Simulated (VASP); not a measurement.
## PbSe2: single point with PBE+D3(BJ)

PbSe2:

```xyz
3
Lattice="2.0150 1.1634 5.7137 -2.0150 1.1634 5.7137 0.0000 -2.3268 5.7137" Properties=species:S:1:pos:R:3 pbc="T T T"
Pb    0.0000    0.0000    0.0000
Se    0.0000    0.0000    4.0500
Se    0.0000    0.0000   13.0911
```

```
Program                : VASP 6.6.1
Task                   : single point
Functional             : PBE
Dispersion             : D3(BJ)
Potentials or basis    : VASP PAW PBE potentials, release 64 (Pb_d, Se)
Cutoff                 : 500 eV
k mesh                 : 6 × 6 × 6
Occupations            : fermi-dirac, width 0.02 eV
Spin                   : no spin polarisation
Dipole correction      : no
Further INCAR settings : ALGO = Normal; EDIFF = 1e-06; NBANDS = 20
```

```
Pressure                   : 0.3 GPa
Largest force              : 0.325 eV/Å
Band gap on the k mesh     : zero (bands 13 and 14 overlap by 0.63 eV)
Dispersion energy per atom : -0.370 eV
```

Forces on the atoms (eV/Å):
```
Pb   0.000  0.000  0.000
Se   0.000  0.000 -0.325
Se   0.000  0.000  0.325
```

Stress tensor (GPa, compression positive):
```
0.39 0.00 0.00
0.00 0.39 0.00
0.00 0.00 0.08
```

Levels at points of the mesh, in eV from the Fermi level:
```csv
k point,band 9,band 10,band 11,band 12,band 13,band 14,band 15,band 16,band 17,band 18
"(0.00, 0.00, 0.00)",-0.85,-0.85,-0.69,-0.66,-0.66,-0.29,2.94,3.99,3.99,7.84
"(0.50, 0.00, 0.00)",-4.07,-2.88,-2.15,-1.99,-1.37,0.73,3.47,5.78,5.80,7.13
"(0.50, 0.50, 0.00)",-4.69,-2.70,-1.62,-1.24,-0.09,0.17,3.03,4.40,5.18,5.78
"(0.50, 0.50, 0.50)",-2.43,-1.30,-1.30,-0.21,-0.21,1.86,2.74,4.33,4.33,6.42
```

Run time: 94 s on 1 thread of Intel Xeon 8481C (shared host), peak memory 0.35 GiB.

Caveat: semilocal functionals underestimate gaps, and a narrow one can read as zero; spin-orbit coupling is left out, which moves the levels of the heavy elements.
